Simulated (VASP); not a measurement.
Input of a VASP 6.6.1 run:

Contents of INCAR:

```
SYSTEM = F
ALGO = Normal
EDIFF = 1E-6
ENCUT = 520
GGA = PE
ISIF = 2
ISMEAR = -1
LASPH = .True.
LCHARG = .False.
LREAL = .False.
LWAVE = .False.
NBANDS = 22
NELM = 80
PREC = Accurate
SIGMA = 0.02
```

KPOINTS

```
k-points
0
Gamma
  10 10 4
  0 0 0
```

The input POSCAR:

```
F
1.0
    2.4590858950     -1.6304914466      0.1027353268
    2.4590858950      1.6304914466      0.1027353268
   -0.2949167430      0.0000000000      6.4767010582
F
4
Direct
    0.5962741259      0.9035515052      0.5965946784
    0.0964484948      0.4037258741      0.9034053216
    0.4037258741      0.0964484948      0.4034053216
    0.9035515052      0.5962741259      0.0965946784
```

Potentials or basis: VASP PAW PBE potentials, release 64 (F).

Run with:

```console
$ cat potpaw_PBE.64/F/POTCAR > POTCAR
$ mpirun -np 1 vasp_std > vasp.out
```

Q: Estimate the pressure.

A: 5.1 GPa.

Q: Estimate the band gap on the k mesh.

A: 2.92 eV.

Forces on the atoms (eV/Å):
```
F   -0.040 -0.435  0.902
F    0.040 -0.435 -0.902
F    0.040  0.435 -0.902
F   -0.040  0.435  0.902
```

Caveat: the stress differs along the axes, from 3 to 9 GPa; this functional lacks dispersion, which holds the molecules together, so the pressure and a relaxed volume are unreliable; forces of over 1 eV/Å act on the atoms, so gaps and moduli don't describe the material at rest. A k mesh can miss the band edges.

Cost: the PBE single point behind this (4 atoms in its input) took 2.1 min of wall time on one MPI rank of Intel Xeon 8259CL. The host was shared with other jobs, which can slow a run.
